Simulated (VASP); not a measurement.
A run of VASP 6.6.1 is set up as follows.

File INCAR:

```
  PREC = Accurate
  ENCUT = 500
  EDIFF = 1E-6
  ISMEAR = 0
  SIGMA = 0.02
  LREAL = False
  LASPH = True
  NELM = 200
  ALGO = Normal
  ISIF = 2
  LWAVE = False
  LCHARG = False
  LNONCOLLINEAR = True
  MAGMOM = 0 0 0 0 0 0 0 0 0 0 0 0 0 0 0 0 0 0
  LORBIT = 11
  LSORBIT = True
  GGA_COMPAT = False
  LORBMOM = True
  LMAXMIX = 4
  GGA = PE
  IVDW = 12
  NBANDS = 68
```

KPOINTS

```
regular mesh
0
Gamma
  9 9 2
```

Contents of POSCAR:

```
WSe2
1.0
    3.2790246774     -0.0000000029      0.0000000000
   -1.6395123362      2.8397186717      0.0000000000
    0.0000000000      0.0000000000     12.7876403148
W Se
2 4
Direct
    0.3333333333      0.6666666667      0.2500000000
    0.6666666667      0.3333333333      0.7500000000
    0.3333333333      0.6666666667      0.6182850474
    0.6666666667      0.3333333333      0.1182850474
    0.3333333333      0.6666666667      0.8817149526
    0.6666666667      0.3333333333      0.3817149526
```

Potentials or basis: VASP PAW PBE potentials, release 64 (W_sv, Se).

The run is started by

```bash
$ cat potpaw_PBE.64/W_sv/POTCAR potpaw_PBE.64/Se/POTCAR > POTCAR
$ mpirun -np 1 vasp_ncl > vasp.out
```

Estimate the net moment.

0.00 μB per cell.

Predict the pressure.

0.6 GPa.

Estimate the largest force.

0.082 eV/Å.

Moments on the atoms (μB; x, y, z):
```
W   0.00 0.00 0.00
W   0.00 0.00 0.00
Se  0.00 0.00 0.00
Se  0.00 0.00 0.00
Se  0.00 0.00 0.00
Se  0.00 0.00 0.00
```

Timing: the PBE+D3(BJ) single point with spin-orbit coupling behind this (6 atoms in its input) took 6.6 min of wall time on one MPI rank of Intel Xeon 8259CL. The host was shared with other jobs.
